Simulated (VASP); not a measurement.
# Ta2N (P-31m) in VASP: a series of runs

Runs on Ta2N. Level: r2SCAN. Tasks: single point.

All numbers are computed with VASP 6.6.1; they aren't measurements. Logs are shortened: lines on timing, memory, paths and dates and some standing lists are left out, and cuts for length are marked.

**1. The cell of the first run**

The structure is trigonal, space group P-31m (No. 162). The conventional cell has a = 5.291 Å, b = 5.291 Å, c = 4.930 Å, α = 90.00°, β = 90.00°, γ = 120.00°. Ta (site symmetry m) has 3 N at 2.14 to 2.16 Å within 2.8 Å. N (site symmetry 32) has 6 Ta at 2.16 Å within 2.9 Å. Within 2.8 Å of N (site symmetry -3m) lie 6 Ta at 2.14 Å.

**2. Single point, r2SCAN**

Contents of POSCAR:

```
Ta2N
1.0
    5.2909230924      0.0000000000      0.0000000000
   -2.6454615462      4.5820738075      0.0000000000
    0.0000000000      0.0000000000      4.9303224628
Ta N
6 3
Direct
    0.6667482991      0.6667482991      0.7533371953
    0.0000000000      0.3332517009      0.7533371953
    0.3332517009      0.0000000000      0.7533371953
    0.3332517009      0.3332517009      0.2466628047
    0.0000000000      0.6667482991      0.2466628047
    0.6667482991      0.0000000000      0.2466628047
    0.6666666667      0.3333333333      0.5000000000
    0.3333333333      0.6666666667      0.5000000000
    0.0000000000      0.0000000000      0.0000000000
```

Contents of INCAR.step1:

```
SYSTEM = Ta2N
ALGO = Normal
EDIFF = 1E-4
ENCUT = 520
GGA = PE
ISMEAR = 0
KPAR = 4
LASPH = .True.
LCHARG = .False.
LREAL = .False.
LWAVE = .True.
NBANDS = 50
NELM = 60
PREC = Accurate
SIGMA = 0.1
```

Contents of INCAR.step2:

```
SYSTEM = Ta2N
ALGO = Normal
EDIFF = 1E-6
ENCUT = 520
ISIF = 2
ISMEAR = 0
ISTART = 1
KPAR = 4
LASPH = .True.
LCHARG = .False.
LMIXTAU = .True.
LREAL = .False.
LWAVE = .False.
METAGGA = R2SCAN
NBANDS = 50
NELM = 60
PREC = Accurate
SIGMA = 0.1
```

Contents of KPOINTS:

```
k-points
0
Gamma
  12 12 8
  0 0 0
```

Potentials or basis: VASP PAW PBE potentials, release 64 (Ta_pv, N).

Run with:

```bash
> cat potpaw_PBE.64/Ta_pv/POTCAR potpaw_PBE.64/N/POTCAR > POTCAR
> cp INCAR.step1 INCAR
> mpirun -np 4 vasp_std > vasp.out
> cp INCAR.step2 INCAR
> mpirun -np 4 vasp_std > vasp.out
```

OUTCAR:

```text
SYSTEM = Ta2N
   EDIFF = 1E-6
   ENCUT = 520
   ISIF = 2
   ISMEAR = 0
   ISTART = 1
   LASPH = .True.
   LREAL = .False.
   METAGGA = R2SCAN
   NELM = 60
   PREC = Accurate

 ion  position               nearest neighbor table
   1  0.667  0.667  0.753-   9 2.14   8 2.16   7 2.16   5 3.00   6 3.00   4 3.00   3 3.05   2 3.05
                             3 3.06   2 3.06   2 3.06   3 3.06   5 3.06   6 3.06   4 3.06
   2  0.000  0.333  0.753-   9 2.14   7 2.16   8 2.16   4 3.00   6 3.00   5 3.00   3 3.05   1 3.05
                             3 3.06   1 3.06   1 3.06   3 3.06   4 3.06   6 3.06   5 3.06
   3  0.333  0.000  0.753-   9 2.14   8 2.16   7 2.16   5 3.00   4 3.00   6 3.00   2 3.05   1 3.05
                             2 3.06   1 3.06   2 3.06   1 3.06   4 3.06   5 3.06   6 3.06
   4  0.333  0.333  0.247-   9 2.14   7 2.16   8 2.16   2 3.00   3 3.00   1 3.00   6 3.05   5 3.05
                             6 3.06   5 3.06   5 3.06   6 3.06   2 3.06   3 3.06   1 3.06
   5  0.000  0.667  0.247-   9 2.14   8 2.16   7 2.16   1 3.00   3 3.00   2 3.00   6 3.05   4 3.05
                             6 3.06   4 3.06   4 3.06   6 3.06   1 3.06   3 3.06   2 3.06
   6  0.667  0.000  0.247-   9 2.14   7 2.16   8 2.16   2 3.00   1 3.00   3 3.00   5 3.05   4 3.05
                             5 3.06   4 3.06   4 3.06   5 3.06   1 3.06   2 3.06   3 3.06
   7  0.667  0.333  0.500-   2 2.16   6 2.16   3 2.16   5 2.16   4 2.16   1 2.16
   8  0.333  0.667  0.500-   5 2.16   3 2.16   6 2.16   2 2.16   1 2.16   4 2.16
   9  0.000  0.000  0.000-   3 2.14   6 2.14   1 2.14   4 2.14   5 2.14   2 2.14

  LATTYP: Found a hexagonal cell.
 ALAT       =     5.2909230924
 C/A-ratio  =     0.9318454222

  Lattice vectors:

 A1 = (   5.2909230924,   0.0000000000,   0.0000000000)
 A2 = (  -2.6454615462,   4.5820738075,   0.0000000000)
 A3 = (   0.0000000000,   0.0000000000,   4.9303224628)

Analysis of symmetry for initial positions (statically):
=====================================================================
 Subroutine PRICEL returns:
 Original cell was already a primitive cell.

 Routine SETGRP: Setting up the symmetry group for a
 hexagonal supercell.

 Subroutine GETGRP returns: Found 12 space group operations
 (whereof 12 operations were pure point group operations)
 out of a pool of 24 trial point group operations.

The static configuration has the point symmetry D_3d.

Analysis of symmetry for dynamics (positions and initial velocities):
=====================================================================
 Subroutine PRICEL returns:
 Original cell was already a primitive cell.

 Routine SETGRP: Setting up the symmetry group for a
 hexagonal supercell.

 Subroutine GETGRP returns: Found 12 space group operations
 (whereof 12 operations were pure point group operations)
 out of a pool of 24 trial point group operations.

The dynamic configuration has the point symmetry D_3d.

 Subroutine INISYM returns: Found 12 space group operations
 (whereof 12 operations are pure point group operations),
 and found     1 'primitive' translations

----------------------------------------------------------------------------------------

                                     Primitive cell

  volume of cell :     119.5278

  direct lattice vectors                    reciprocal lattice vectors
     5.290923092  0.000000000  0.000000000     0.189002936  0.109120896  0.000000000
    -2.645461546  4.582073807  0.000000000     0.000000000  0.218241792  0.000000000
     0.000000000  0.000000000  4.930322463     0.000000000  0.000000000  0.202826490

  length of vectors
     5.290923092  5.290923092  4.930322463     0.218241792  0.218241792  0.202826490

  position of ions in fractional coordinates (direct lattice)
     0.666748299  0.666748299  0.753337195
     0.000000000  0.333251701  0.753337195
     0.333251701  0.000000000  0.753337195
     0.333251701  0.333251701  0.246662805
     0.000000000  0.666748299  0.246662805
     0.666748299  0.000000000  0.246662805
     0.666666667  0.333333333  0.500000000
     0.333333333  0.666666667  0.500000000
     0.000000000  0.000000000  0.000000000

  ion indices of the primitive-cell ions
   primitive index   ion index
                 1           1
                 2           2
                 3           3
                 4           4
                 5           5
                 6           6
                 7           7
                 8           8
                 9           9

----------------------------------------------------------------------------------------

 KPOINTS: k-points

Automatic generation of k-mesh.
 Grid dimensions read from file:
 generate k-points for:   12   12    8

 Generating k-lattice:

  Cartesian coordinates                     Fractional coordinates (reciprocal lattice)
     0.015750245  0.009093408  0.000000000     0.083333333  0.000000000  0.000000000
     0.000000000  0.018186816  0.000000000     0.000000000  0.083333333  0.000000000
     0.000000000  0.000000000  0.025353311     0.000000000  0.000000000  0.125000000

  Length of vectors
     0.018186816  0.018186816  0.025353311

  Shift w.r.t. Gamma in fractional coordinates (k-lattice)
     0.000000000  0.000000000  0.000000000

 Subroutine IBZKPT returns following result:
 ===========================================

 Found    131 irreducible k-points:

 Following reciprocal coordinates:
            Coordinates               Weight
  0.000000  0.000000  0.000000      1.000000
  0.083333  0.000000  0.000000      6.000000
  0.166667  0.000000  0.000000      6.000000
  0.250000  0.000000  0.000000      6.000000
  0.333333  0.000000  0.000000      6.000000
  0.416667  0.000000  0.000000      6.000000
[... 16 lines left out ...]
  0.250000  0.000000  0.125000     12.000000
  0.333333  0.000000  0.125000     12.000000
 [... further k-points ...]
   k-points           NKPTS =    131   k-points in BZ     NKDIM =    131   number of bands    NBANDS=     50
   number of dos      NEDOS =    301   number of ions     NIONS =      9
   total plane-waves  NPLWV =  64000
   dimension x,y,z NGX =    40 NGY =   40 NGZ =   40
   dimension x,y,z NGXF=    80 NGYF=   80 NGZF=   80
   ions per type =               6   3
   NGX,Y,Z   is equivalent  to a cutoff of  12.57, 12.57, 13.49 a.u.
   NGXF,Y,Z  is equivalent  to a cutoff of  25.14, 25.14, 26.98 a.u.
 SYSTEM =  Ta2N
   PREC   = accura    normal or accurate (medium, high low for compatibility)
   ISTART =      1    job   : 0-new  1-cont  2-samecut
   ICHARG =      0    charge: 1-file 2-atom 10-const
   ISPIN  =      1    spin polarized calculation?
   LNONCOLLINEAR =      F non collinear calculations
   LSORBIT =      F    spin-orbit coupling
   LASPH  =      T    aspherical Exc in radial PAW
   ENCUT  =  520.0 eV  38.22 Ry    6.18 a.u.   9.84  9.84  9.17*2*pi/ulx,y,z
   NELM   =     60;   NELMIN=  2; NELMDL=  0     # of ELM steps
   EDIFF  = 0.1E-05   stopping-criterion for ELM
   LREAL  =      F    real-space projection
   EDIFFG = 0.1E-04   stopping-criterion for IOM
   NSW    =      0    number of steps for IOM
   IBRION =     -1    ionic relax: 0-MD 1-quasi-New 2-CG
   NFREE  =      0    steps in history (QN), initial steepest desc. (CG)
   ISIF   =      2    stress and relaxation
   ISYM   =      2    0-nonsym 1-usesym 2-fastsym
   POTIM  = 0.5000    time-step for ionic-motion
   TEBEG  =    0.0;   TEEND  =   0.0 temperature during run
   PSTRESS=    0.0 pullay stress
   NELECT =      81.0000    total number of electrons
   NUPDOWN=      -1.0000    fix difference up-down
   EMIN   =  10.00;   EMAX   =-10.00  energy-range for DOS
   EFERMI =   0.00;   METHOD = LEGACY
   ISMEAR =     0;   SIGMA  =   0.10  broadening in eV -4-tet -1-fermi 0-gaus
   EFERMI_NEDOS =   21; number of points for ismear=-14 and -15
   IALGO  =     38    algorithm
   IMIX   =      4    mixing-type and parameters
     AMIX     =   0.40;   BMIX     =  1.00
     AMIX_MAG =   1.60;   BMIX_MAG =  1.00
  volume/ion in A,a.u.               =      13.28        89.62
  Fermi-wavevector in a.u.,A,eV,Ry     =   1.437960  2.717351 28.133171  2.067730
  Thomas-Fermi vector in A             =   2.556980
   LORBIT       =      0    0 simple, 1 ext, 2 COOP (PROOUT), +10 PAW based schemes
   METAGGA = R2SCAN    functional components
   LHFCALC =     F    Hartree Fock is set to
   AEXX    =    0.0000 exact exchange contribution
   IVDW    =     0    specifies the selected vdW correction
   LEPSILON=     F    determine dielectric tensor
   LRPA    =     F    only Hartree local field effects (RPA)
 non-spin polarized calculation
 Gauss-broadening in eV      SIGMA  =   0.10
  energy-cutoff  :      520.00
  volume of cell :      119.53
 maximum number of plane-waves:      3244
   NGX = 19   NGY = 19   NGZ = 19

 number of electron      81.0000001 magnetization

 Free energy of the ion-electron system (eV)
  ---------------------------------------------------
  ext. energy  EPLUGINS =         0.00000000
  ---------------------------------------------------
  free energy    TOTEN  =      -328.17863012 eV

  energy without entropy =     -328.16552101  energy(sigma->0) =     -328.17207557

 E-fermi :   7.5140     XC(G=0): -14.0761

 val. band max:        7.5048569092   @ k =   0.1667   0.0833   0.0000
 cond. band min:       7.5294313444   @ k =  -0.2500  -0.4167   0.1250
 fundamental gap:      0.0245744352
 Fermi energy:         7.5140282520

 k-point     1 :       0.0000    0.0000    0.0000
  band No.  band energies     occupation
      1     -29.5717      2.00000
      2     -29.1860      2.00000
      3     -29.0118      2.00000
      4     -29.0118      2.00000
      5     -28.9851      2.00000
      6     -28.9851      2.00000
[... 42 lines left out ...]
     49      10.6833      0.00000
     50      11.1953      0.00000
[... 1217 lines left out ...]
     49      10.6547      0.00000
     50      11.1139      0.00000

 [... further k-points ...]

------------------------ aborting loop because EDIFF is reached ----------------------------------------

  FORCE on cell =-STRESS in cart. coord.  units (eV):
  Direction    XX          YY          ZZ          XY          YZ          ZX
  --------------------------------------------------------------------------------------
  -------------------------------------------------------------------------------------
  Total        0.9059179      0.9059179      0.8327869      0.0000000      0.0000000      0.0000000
  in kB       12.1431286     12.1431286     11.1628641      0.0000000      0.0000000      0.0000000
  external PRESSURE =      11.8163737 kB  Pullay stress =       0.0000000 kB

 VOLUME and BASIS-vectors are now :
 -----------------------------------------------------------------------------
  energy-cutoff  :      520.00
  volume of cell :      119.53
      direct lattice vectors                 reciprocal lattice vectors
     5.290923092  0.000000000  0.000000000     0.189002936  0.109120896  0.000000000
    -2.645461546  4.582073807  0.000000000     0.000000000  0.218241792  0.000000000
     0.000000000  0.000000000  4.930322463     0.000000000  0.000000000  0.202826490

 POSITION                                       TOTAL-FORCE (eV/Angst)
 -----------------------------------------------------------------------------------
      1.76386      3.05509      3.71420        -0.001797     -0.003113      0.022966
     -0.88160      1.52698      3.71420        -0.001797      0.003113      0.022966
      1.76321      0.00000      3.71420         0.003594     -0.000000      0.022966
      0.88160      1.52698      1.21613         0.001797      0.003113     -0.022966
     -1.76386      3.05509      1.21613         0.001797     -0.003113     -0.022966
      3.52771      0.00000      1.21613        -0.003594     -0.000000     -0.022966
      2.64546      1.52736      2.46516         0.000000     -0.000000     -0.000000
     -0.00000      3.05472      2.46516        -0.000000     -0.000000     -0.000000
      0.00000      0.00000      0.00000         0.000000     -0.000000     -0.000000
 -----------------------------------------------------------------------------------
    total drift:                               -0.000000     -0.000000     -0.000000

  FREE ENERGIE OF THE ION-ELECTRON SYSTEM (eV)
  ---------------------------------------------------
  free  energy   TOTEN  =      -328.1786301221 eV

  energy  without entropy=     -328.1655210111  energy(sigma->0) =     -328.17207557
```

Wall time 29 min (4 MPI ranks of Oxide Virtual Turin-like, shared host); peak memory 0.64 GiB.

Results:

| Property | Result |
| --- | --- |
| Free energy | -328.1786 eV |
| Pressure | 1.2 GPa |
| Largest force | 0.023 eV/Å |
| Band gap on the k mesh | zero (an odd number of electrons rules out a gap without spin polarisation) |

Forces in eV/Å, atoms in the order of the input:
```
Ta  -0.002 -0.003  0.023
Ta  -0.002  0.003  0.023
Ta   0.004  0.000  0.023
Ta   0.002  0.003 -0.023
Ta   0.002 -0.003 -0.023
Ta  -0.004  0.000 -0.023
N    0.000  0.000  0.000
N    0.000  0.000  0.000
N    0.000  0.000  0.000
```

Caveat: the PAW data sets were made with another functional, which shifts forces and pressure a little; spin-orbit coupling is left out, which moves the levels of the heavy elements.

**3. Single point, r2SCAN (equal strain along all axes, cell held: -2.0 %, then relaxed in part)**

Contents of POSCAR:

```
Ta2N
1.0
    5.1851046311      0.0000000000      0.0000000000
   -2.5925523155      4.4904323318      0.0000000000
    0.0000000000      0.0000000000      4.8317160102
Ta N
6 3
Direct
    0.6662927811      0.6662927811      0.7539813731
    0.0000000000      0.3337072189      0.7539813731
    0.3337072189      0.0000000000      0.7539813731
    0.3337072189      0.3337072189      0.2460186269
    0.0000000000      0.6662927811      0.2460186269
    0.6662927811      0.0000000000      0.2460186269
    0.6666666667      0.3333333333      0.5000000000
    0.3333333333      0.6666666667      0.5000000000
    0.0000000000      0.0000000000      0.0000000000
```

Contents of INCAR.step1:

```
SYSTEM = Ta2N
ALGO     = Normal         ! electronic algorithm
EDIFF    = 1E-4           ! SCF threshold, eV
ENCUT    = 520            ! plane-wave cutoff, eV
GGA      = PE             ! functional
ISMEAR   = 0              ! smearing method
KPAR     = 4            
LASPH    = .TRUE.         ! aspherical terms in the spheres
LCHARG   = .FALSE.        ! write CHGCAR
LREAL    = .FALSE.        ! projectors in reciprocal space
LWAVE    = .TRUE.         ! write WAVECAR
NBANDS   = 50             ! bands
NELM     = 100            ! most SCF steps
PREC     = Accurate       ! precision mode
SIGMA    = 0.1            ! smearing width, eV
```

Contents of INCAR.step2:

```
SYSTEM = Ta2N
ALGO     = Normal         ! electronic algorithm
EDIFF    = 1E-7           ! SCF threshold, eV
ENCUT    = 520            ! plane-wave cutoff, eV
ISIF     = 2              ! what is computed and relaxed
ISMEAR   = 0              ! smearing method
ISTART   = 1            
KPAR     = 4            
LASPH    = .TRUE.         ! aspherical terms in the spheres
LCHARG   = .FALSE.        ! write CHGCAR
LMIXTAU  = .TRUE.       
LREAL    = .FALSE.        ! projectors in reciprocal space
LWAVE    = .FALSE.        ! write WAVECAR
METAGGA  = R2SCAN         ! meta-GGA
NBANDS   = 50             ! bands
NELM     = 100            ! most SCF steps
PREC     = Accurate       ! precision mode
SIGMA    = 0.1            ! smearing width, eV
```

Contents of KPOINTS:

```
k-points
0
G
  12 12 8
  0 0 0
```

Potentials or basis: VASP PAW PBE potentials, release 64 (Ta_pv, N).

Run with:

```bash
> cat potpaw_PBE.64/Ta_pv/POTCAR potpaw_PBE.64/N/POTCAR > POTCAR
> cp INCAR.step1 INCAR
> mpirun -np 4 vasp_std > vasp.out
> cp INCAR.step2 INCAR
> mpirun -np 4 vasp_std > vasp.out
```

It took 22 min on 4 MPI ranks of Oxide Virtual Turin-like, shared host; peak memory 0.61 GiB.

It converged, with:

```
Free energy            : -327.6833 eV
Pressure               : 22.3 GPa
Largest force          : 0.027 eV/Å
Band gap on the k mesh : zero (an odd number of electrons rules out a gap without spin polarisation)
```

Forces in eV/Å, atoms in the order of the input:
```
Ta  -0.003 -0.005  0.026
Ta  -0.003  0.005  0.026
Ta   0.006  0.000  0.026
Ta   0.003  0.005 -0.026
Ta   0.003 -0.005 -0.026
Ta  -0.006  0.000 -0.026
N    0.000  0.000  0.000
N    0.000  0.000  0.000
N    0.000  0.000  0.000
```

Stress tensor (GPa, compression positive):
```
22.08  0.00  0.00
 0.00 22.08  0.00
 0.00  0.00 22.67
```

Levels at points of the mesh, in eV from the Fermi level:
```
           k point  band 37  band 38  band 39  band 40  band 41  band 42  band 43  band 44  band 45  band 46
(0.00, 0.00, 0.00)    -1.88    -0.83    -0.61    -0.61    -0.50    -0.08    -0.08     0.83     0.83     1.95
(0.50, 0.00, 0.00)    -2.44    -2.26    -1.62     0.39     0.64     1.09     1.13     2.04     2.56     2.76
(0.00, 0.00, 0.50)    -1.97    -1.97    -1.61    -1.61    -1.03     0.71     0.71     1.02     2.30     2.30
(0.50, 0.00, 0.50)    -2.43    -1.47    -1.36    -0.95    -0.14     0.19     0.21     0.62     1.08     3.01
```

Caveat: the cell differs from its parent crystal (equal strain along all axes, cell held: -2.0 %, then relaxed in part); the cell stands under pressure; the PAW data sets were made with another functional, which shifts forces and pressure a little; spin-orbit coupling is left out, which moves the levels of the heavy elements.

The gap in the log of VASP goes by the Fermi energy; the results here count the filled bands.